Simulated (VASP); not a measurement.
# SnO (P4/nmm) in VASP: further runs

The runs below take SnO through single point, relaxation of cell and atoms, with PBE+D4.

Program: VASP 6.6.1. These are calculated values, not measurements. Logs are shortened: lines on timing, memory, paths and dates and some standing lists are left out, and cuts for length are marked.

## Step 1: The cell of the first run

It takes space group P4/nmm (No. 129, tetragonal). Conventional cell: a = 3.828 Å, b = 3.828 Å, c = 4.735 Å, α = 90.00°, β = 90.00°, γ = 90.00°. Within 3.0 Å of Sn (site symmetry 4mm) lie 4 O at 2.24 Å. O (site symmetry -4m2) has 4 Sn at 2.24 Å and 4 O at 2.71 Å within 3.0 Å.

## Step 2: Single point, PBE+D4

Input file INCAR:

```
SYSTEM = SnO
PREC = Accurate ; ENCUT = 600
EDIFF = 1E-6 ; ISMEAR = 1
SIGMA = 0.05 ; LREAL = .FALSE.
LASPH = .TRUE. ; NELM = 120
ALGO = Normal ; ISIF = 2
LWAVE = .FALSE. ; LCHARG = .FALSE.
GGA = PE ; IVDW = 13
NBANDS = 28 ; GGA_COMPAT = .FALSE.
```

Input file KPOINTS:

```
Automatic mesh
0
G
  6 6 4
  0 0 0
```

Input file POSCAR:

```
SnO
1.0
    3.8276898029      0.0000000000      0.0000000000
    0.0000000000      3.8276898029      0.0000000000
    0.0000000000      0.0000000000      4.7351759400
Sn O
2 2
Direct
    0.5000000000      0.0000000000      0.2455073618
    0.0000000000      0.5000000000      0.7544926382
    0.0000000000      0.0000000000      0.0000000000
    0.5000000000      0.5000000000      0.0000000000
```

Potentials or basis: VASP PAW PBE potentials, release 64 (Sn_d, O).

Command:

```bash
> cat potpaw_PBE.64/Sn_d/POTCAR potpaw_PBE.64/O/POTCAR > POTCAR
> mpirun -np 1 vasp_std > vasp.out
```

OUTCAR:

```text
SYSTEM = SnO
   PREC = Accurate
   ENCUT = 600
   EDIFF = 1E-6
   ISMEAR = 1
   LREAL = .FALSE.
   LASPH = .TRUE.
   NELM = 120
   ISIF = 2
   GGA = PE
   IVDW = 13

 ion  position               nearest neighbor table
   1  0.500  0.000  0.246-   3 2.24   4 2.24   4 2.24   3 2.24   2 3.57   2 3.57   2 3.57   2 3.57
                             2 3.62   2 3.62   2 3.62   2 3.62
   2  0.000  0.500  0.754-   3 2.24   4 2.24   3 2.24   4 2.24   1 3.57   1 3.57   1 3.57   1 3.57
                             1 3.62   1 3.62   1 3.62   1 3.62
   3  0.000  0.000  0.000-   1 2.24   2 2.24   2 2.24   1 2.24
   4  0.500  0.500  0.000-   1 2.24   2 2.24   1 2.24   2 2.24

  LATTYP: Found a simple tetragonal cell.
 ALAT       =     3.8276898029
 C/A-ratio  =     1.2370845559

  Lattice vectors:

 A1 = (   3.8276898029,   0.0000000000,   0.0000000000)
 A2 = (   0.0000000000,   3.8276898029,   0.0000000000)
 A3 = (   0.0000000000,   0.0000000000,   4.7351759400)

Analysis of symmetry for initial positions (statically):
=====================================================================
 Subroutine PRICEL returns:
 Original cell was already a primitive cell.

 Routine SETGRP: Setting up the symmetry group for a
 simple tetragonal supercell.

 Subroutine GETGRP returns: Found 16 space group operations
 (whereof  8 operations were pure point group operations)
 out of a pool of 16 trial point group operations.

The static configuration has the point symmetry D_2d.
 The point group associated with its full space group is D_4h.

Analysis of symmetry for dynamics (positions and initial velocities):
=====================================================================
 Subroutine PRICEL returns:
 Original cell was already a primitive cell.

 Routine SETGRP: Setting up the symmetry group for a
 simple tetragonal supercell.

 Subroutine GETGRP returns: Found 16 space group operations
 (whereof  8 operations were pure point group operations)
 out of a pool of 16 trial point group operations.

The dynamic configuration has the point symmetry D_2d.
 The point group associated with its full space group is D_4h.

 Subroutine INISYM returns: Found 16 space group operations
 (whereof  8 operations are pure point group operations),
 and found     1 'primitive' translations

----------------------------------------------------------------------------------------

                                     Primitive cell

  volume of cell :      69.3761

  direct lattice vectors                    reciprocal lattice vectors
     3.827689803  0.000000000  0.000000000     0.261254190  0.000000000  0.000000000
     0.000000000  3.827689803  0.000000000     0.000000000  0.261254190  0.000000000
     0.000000000  0.000000000  4.735175940     0.000000000  0.000000000  0.211185395

  length of vectors
     3.827689803  3.827689803  4.735175940     0.261254190  0.261254190  0.211185395

  position of ions in fractional coordinates (direct lattice)
     0.500000000  0.000000000  0.245507362
     0.000000000  0.500000000  0.754492638
     0.000000000  0.000000000  0.000000000
     0.500000000  0.500000000  0.000000000

  ion indices of the primitive-cell ions
   primitive index   ion index
                 1           1
                 2           2
                 3           3
                 4           4

----------------------------------------------------------------------------------------

 KPOINTS: Automatic mesh

Automatic generation of k-mesh.
 Grid dimensions read from file:
 generate k-points for:    6    6    4

 Generating k-lattice:

  Cartesian coordinates                     Fractional coordinates (reciprocal lattice)
     0.043542365  0.000000000  0.000000000     0.166666667  0.000000000  0.000000000
     0.000000000  0.043542365  0.000000000     0.000000000  0.166666667  0.000000000
     0.000000000  0.000000000  0.052796349     0.000000000  0.000000000  0.250000000

  Length of vectors
     0.043542365  0.043542365  0.052796349

  Shift w.r.t. Gamma in fractional coordinates (k-lattice)
     0.000000000  0.000000000  0.000000000

 Subroutine IBZKPT returns following result:
 ===========================================

 Found     30 irreducible k-points:

 Following reciprocal coordinates:
            Coordinates               Weight
  0.000000  0.000000  0.000000      1.000000
  0.166667  0.000000  0.000000      4.000000
  0.333333  0.000000  0.000000      4.000000
  0.500000  0.000000  0.000000      2.000000
  0.166667  0.166667  0.000000      4.000000
  0.333333  0.166667  0.000000      8.000000
[... 16 lines left out ...]
  0.333333  0.000000  0.500000      4.000000
  0.500000  0.000000  0.500000      2.000000
 [... further k-points ...]
   k-points           NKPTS =     30   k-points in BZ     NKDIM =     30   number of bands    NBANDS=     28
   number of dos      NEDOS =    301   number of ions     NIONS =      4
   total plane-waves  NPLWV =  40960
   dimension x,y,z NGX =    32 NGY =   32 NGZ =   40
   dimension x,y,z NGXF=    64 NGYF=   64 NGZF=   80
   ions per type =               2   2
   NGX,Y,Z   is equivalent  to a cutoff of  13.90, 13.90, 14.04 a.u.
   NGXF,Y,Z  is equivalent  to a cutoff of  27.80, 27.80, 28.09 a.u.
 SYSTEM =  SnO
   PREC   = accura    normal or accurate (medium, high low for compatibility)
   ISTART =      0    job   : 0-new  1-cont  2-samecut
   ICHARG =      2    charge: 1-file 2-atom 10-const
   ISPIN  =      1    spin polarized calculation?
   LNONCOLLINEAR =      F non collinear calculations
   LSORBIT =      F    spin-orbit coupling
   LASPH  =      T    aspherical Exc in radial PAW
   ENCUT  =  600.0 eV  44.10 Ry    6.64 a.u.   7.64  7.64  9.46*2*pi/ulx,y,z
   NELM   =    120;   NELMIN=  2; NELMDL= -5     # of ELM steps
   EDIFF  = 0.1E-05   stopping-criterion for ELM
   LREAL  =      F    real-space projection
   EDIFFG = 0.1E-04   stopping-criterion for IOM
   NSW    =      0    number of steps for IOM
   IBRION =     -1    ionic relax: 0-MD 1-quasi-New 2-CG
   NFREE  =      0    steps in history (QN), initial steepest desc. (CG)
   ISIF   =      2    stress and relaxation
   ISYM   =      2    0-nonsym 1-usesym 2-fastsym
   POTIM  = 0.5000    time-step for ionic-motion
   TEBEG  =    0.0;   TEEND  =   0.0 temperature during run
   PSTRESS=    0.0 pullay stress
   NELECT =      40.0000    total number of electrons
   NUPDOWN=      -1.0000    fix difference up-down
   EMIN   =  10.00;   EMAX   =-10.00  energy-range for DOS
   EFERMI =   0.00;   METHOD = LEGACY
   ISMEAR =     1;   SIGMA  =   0.05  broadening in eV -4-tet -1-fermi 0-gaus
   EFERMI_NEDOS =   21; number of points for ismear=-14 and -15
   IALGO  =     38    algorithm
   IMIX   =      4    mixing-type and parameters
     AMIX     =   0.40;   BMIX     =  1.00
     AMIX_MAG =   1.60;   BMIX_MAG =  1.00
  volume/ion in A,a.u.               =      17.34       117.04
  Fermi-wavevector in a.u.,A,eV,Ry     =   1.362568  2.574881 25.260475  1.856593
  Thomas-Fermi vector in A             =   2.489047
   LORBIT       =      0    0 simple, 1 ext, 2 COOP (PROOUT), +10 PAW based schemes
   GGA     = PE    functional components
   LHFCALC =     F    Hartree Fock is set to
   AEXX    =    0.0000 exact exchange contribution
   IVDW    =    13    specifies the selected vdW correction
   LEPSILON=     F    determine dielectric tensor
   LRPA    =     F    only Hartree local field effects (RPA)
 non-spin polarized calculation
 Methfessel and Paxton  Order N= 1 SIGMA  =   0.05
  energy-cutoff  :      600.00
  volume of cell :       69.38
 maximum number of plane-waves:      2338
 NGX is ok and might be reduce to    32

 number of electron      40.0000020 magnetization

 Free energy of the ion-electron system (eV)
  ---------------------------------------------------
  ext. energy  EPLUGINS =         0.00000000
  ---------------------------------------------------
  free energy    TOTEN  =       -22.68327981 eV

  energy without entropy =      -22.68307130  energy(sigma->0) =      -22.68321031

 E-fermi :   7.1610     XC(G=0): -10.3356

 val. band max:        7.1493701423   @ k =   0.5000   0.5000   0.0000
 cond. band min:       7.2269812646   @ k =   0.0000   0.0000   0.0000
 fundamental gap:      0.0776111223
 Fermi energy:         7.1609843501

 k-point     1 :       0.0000    0.0000    0.0000
  band No.  band energies     occupation
      1     -14.7349      2.00000
      2     -14.3415      2.00000
      3     -14.3415      2.00000
      4     -14.3303      2.00000
      5     -14.2999      2.00000
      6     -14.2935      2.00000
[... 20 lines left out ...]
     27      13.8618      0.00000
     28      14.2569      0.00000

 k-point     2 :       0.1667    0.0000    0.0000
  band No.  band energies     occupation
      1     -14.7194      2.00000
      2     -14.3405      2.00000
      3     -14.3366      2.00000
      4     -14.3337      2.00000
      5     -14.3005      2.00000
      6     -14.2966      2.00000
[... 20 lines left out ...]
     27      14.1059      0.00000
     28      16.0698      0.00000

 k-point     3 :       0.3333    0.0000    0.0000
  band No.  band energies     occupation
      1     -14.6766      2.00000
      2     -14.4794      2.00000
      3     -14.3216      2.00000
      4     -14.3141      2.00000
      5     -14.3003      2.00000
      6     -14.2975      2.00000
[... 20 lines left out ...]
     27      14.5679      0.00000
     28      17.2449      0.00000

 k-point     4 :       0.5000    0.0000    0.0000
  band No.  band energies     occupation
      1     -14.6014      2.00000
      2     -14.6014      2.00000
      3     -14.3040      2.00000
      4     -14.3040      2.00000
      5     -14.2995      2.00000
      6     -14.2995      2.00000
[... 20 lines left out ...]
     27      15.5115      0.00000
     28      15.5115      0.00000

 k-point     5 :       0.1667    0.1667    0.0000
  band No.  band energies     occupation
      1     -14.7083      2.00000
      2     -14.3893      2.00000
      3     -14.3448      2.00000
      4     -14.3166      2.00000
      5     -14.3116      2.00000
      6     -14.3001      2.00000
[... 20 lines left out ...]
     27      15.3860      0.00000
     28      16.7088      0.00000

 k-point     6 :       0.3333    0.1667    0.0000
  band No.  band energies     occupation
      1     -14.6782      2.00000
      2     -14.5184      2.00000
      3     -14.3320      2.00000
      4     -14.3045      2.00000
      5     -14.3011      2.00000
      6     -14.2957      2.00000
[... 463 lines left out ...]
      5     -14.2759      2.00000
      6     -14.2651      2.00000
[... 20 lines left out ...]
     27      15.4757      0.00000
     28      15.5132      0.00000

 k-point    22 :       0.1667    0.0000    0.5000
  band No.  band energies     occupation
      1     -14.7033      2.00000
      2     -14.3757      2.00000
      3     -14.3199      2.00000
      4     -14.3172      2.00000
      5     -14.3002      2.00000
      6     -14.2999      2.00000
[... 20 lines left out ...]
     27      15.5362      0.00000
     28      16.5195      0.00000

 k-point    23 :       0.3333    0.0000    0.5000
  band No.  band energies     occupation
      1     -14.6778      2.00000
      2     -14.5149      2.00000
      3     -14.3361      2.00000
      4     -14.3267      2.00000
      5     -14.3012      2.00000
      6     -14.2963      2.00000
[... 20 lines left out ...]
     27      15.7744      0.00000
     28      17.3382      0.00000

 k-point    24 :       0.5000    0.0000    0.5000
  band No.  band energies     occupation
      1     -14.6222      2.00000
      2     -14.6222      2.00000
      3     -14.3405      2.00000
      4     -14.3405      2.00000
      5     -14.2933      2.00000
      6     -14.2933      2.00000
[... 20 lines left out ...]
     27      16.1719      0.00000
     28      16.1719      0.00000

 [... further k-points ...]

------------------------ aborting loop because EDIFF is reached ----------------------------------------

  DFT-D4 for vdW energy calculation

  Edisp (eV):   -1.10312

  FORCE on cell =-STRESS in cart. coord.  units (eV):
  Direction    XX          YY          ZZ          XY          YZ          ZX
  --------------------------------------------------------------------------------------
  -------------------------------------------------------------------------------------
  Total       0.08233     0.08233     0.06425     0.00000     0.00000     0.00000
  in kB       1.90137     1.90137     1.48387     0.00000     0.00000     0.00000
  external pressure =        1.76 kB  Pullay stress =        0.00 kB

 VOLUME and BASIS-vectors are now :
 -----------------------------------------------------------------------------
  energy-cutoff  :      600.00
  volume of cell :       69.38
      direct lattice vectors                 reciprocal lattice vectors
     3.827689803  0.000000000  0.000000000     0.261254190  0.000000000  0.000000000
     0.000000000  3.827689803  0.000000000     0.000000000  0.261254190  0.000000000
     0.000000000  0.000000000  4.735175940     0.000000000  0.000000000  0.211185395

 POSITION                                       TOTAL-FORCE (eV/Angst)
 -----------------------------------------------------------------------------------
      1.91384      0.00000      1.16252         0.000000      0.000000      0.081428
      0.00000      1.91384      3.57266        -0.000000     -0.000000     -0.081428
      0.00000      0.00000      0.00000        -0.000000      0.000000      0.000000
      1.91384      1.91384      0.00000         0.000000     -0.000000      0.000000
 -----------------------------------------------------------------------------------
    total drift:                                0.000000     -0.000000      0.000000

  FREE ENERGIE OF THE ION-ELECTRON SYSTEM (eV)
  ---------------------------------------------------
  free  energy   TOTEN  =       -23.7864021693 eV

  energy  without entropy=      -23.7861936633  energy(sigma->0) =      -23.78633267
```

Wall time 48 s (1 thread of Intel Xeon (Emerald Rapids), shared host); peak memory 0.22 GiB.

Results:

```yaml
Free_energy: -23.7864 eV
Pressure: 0.2 GPa
Largest_force: 0.081 eV/Å
Band_gap_on_the_k_mesh: zero (bands 20 and 21 overlap by 0.08 eV)
Dispersion_energy_per_atom: -0.276 eV
```

Forces in eV/Å, atoms in the order of the input:
```
Sn   0.000  0.000  0.081
Sn   0.000  0.000 -0.081
O    0.000  0.000  0.000
O    0.000  0.000  0.000
```

Caveat: semilocal functionals underestimate gaps, and a narrow one can read as zero; spin-orbit coupling is left out, which moves the levels of the heavy elements.

## Step 3: Relaxation of cell and atoms, PBE+D4

This run uses another cell than the first one, of 17.46 Å³/atom.

Input file INCAR:

```
ALGO = Normal
EDIFF = 1E-7
EDIFFG = -0.01
ENCUT = 600
GGA = PE
GGA_COMPAT = F
IBRION = 2
ISIF = 3
ISMEAR = 1
IVDW = 13
LASPH = T
LCHARG = F
LREAL = F
LWAVE = F
NELM = 120
NELMIN = 4
NSW = 80
PREC = Accurate
SIGMA = 0.05
```

Input file KPOINTS:

```
k-points
0
Gamma
  6 6 4
```

Input file POSCAR:

```
SnO
1.0
    3.7986000000      0.0000000000      0.0000000000
    0.0000000000      3.7986000000      0.0000000000
    0.0000000000      0.0000000000      4.8408000000
Sn O
2 2
Direct
    0.5000000000      0.0000000000      0.2369000000
    0.0000000000      0.5000000000      0.7631000000
    0.0000000000      0.0000000000      0.0000000000
    0.5000000000      0.5000000000      0.0000000000
```

Potentials or basis: VASP PAW PBE potentials, release 64 (Sn_d, O).

Command:

```bash
> cat potpaw_PBE.64/Sn_d/POTCAR potpaw_PBE.64/O/POTCAR > POTCAR
> mpirun -np 1 vasp_std > vasp.out
```

Wall time 6.7 min (1 thread of Intel Xeon (Emerald Rapids), shared host); peak memory 0.22 GiB.

Results (log left out):

| Quantity | Value |
| --- | --- |
| Free energy | -23.7877 eV |
| Relaxed volume | 17.22 Å³/atom |
| Relaxed cell | a = 3.827 Å, b = 3.827 Å, c = 4.704 Å, α = 90.00°, β = 90.00°, γ = 90.00° |
| Space group after relaxing (to 0.1 Å) | P4/nmm (No. 129) |
| Energy gained by relaxing | 7.4 meV/atom |
| Ionic steps | 13 |
| Pressure after relaxing | 0.0 GPa |
| Band gap on the k mesh | zero (bands 20 and 21 overlap by 0.15 eV) |
| Dispersion energy per atom | -0.278 eV |

Step by step:
```tsv
step	energy change (eV)	largest force (eV/Å)	pressure (GPa)	volume (Å³)
1	0.0000	0.5999	2.69	69.85
2	0.0001	0.4710	-2.92	72.86
3	-0.0210	0.0478	-0.25	71.32
4	-0.0226	0.0543	-0.24	71.13
5	-0.0261	0.0728	-0.20	70.57
6	-0.0259	0.1013	-0.01	69.42
7	-0.0272	0.0912	-0.11	70.00
8	-0.0288	0.0028	-0.32	69.54
9	-0.0290	0.0492	-0.45	69.28
10	-0.0294	0.0189	0.14	68.63
11	-0.0295	0.0260	-0.06	68.84
12	-0.0295	0.0261	-0.07	68.85
13	-0.0296	0.0014	-0.02	68.88
```

Final structure:
```yaml
crystal:
  lattice:
    - [3.82683, 0.00000, 0.00000]
    - [0.00000, 3.82683, 0.00000]
    - [0.00000, 0.00000, 4.70361]
  atoms:
    - { symbol: Sn, position: [0.50000, 0.00000, 0.24806] }
    - { symbol: Sn, position: [0.00000, 0.50000, 0.75194] }
    - { symbol: O, position: [0.00000, 0.00000, 0.00000] }
    - { symbol: O, position: [0.50000, 0.50000, 0.00000] }
```

Levels at points of the mesh, in eV from the Fermi level:
```tsv
k point	band 18	band 19	band 20	band 21	band 22	band 23
(0.00, 0.00, 0.00)	-2.97	-2.97	0.09	2.33	4.50	4.50
(0.50, 0.00, 0.00)	-4.62	-2.67	-2.67	3.42	3.42	5.84
(0.50, 0.50, 0.00)	-2.32	-1.81	-1.81	-0.06	-0.06	4.62
(0.00, 0.00, 0.50)	-2.99	-2.82	-2.04	1.85	2.78	2.78
(0.50, 0.00, 0.50)	-4.57	-1.63	-1.63	2.83	2.83	5.28
(0.50, 0.50, 0.50)	-2.76	-2.32	-2.32	2.34	2.34	4.42
```

Caveat: semilocal functionals underestimate gaps, and a narrow one can read as zero; spin-orbit coupling is left out, which moves the levels of the heavy elements.

The gap in the log of VASP goes by the Fermi energy; the results here count the filled bands.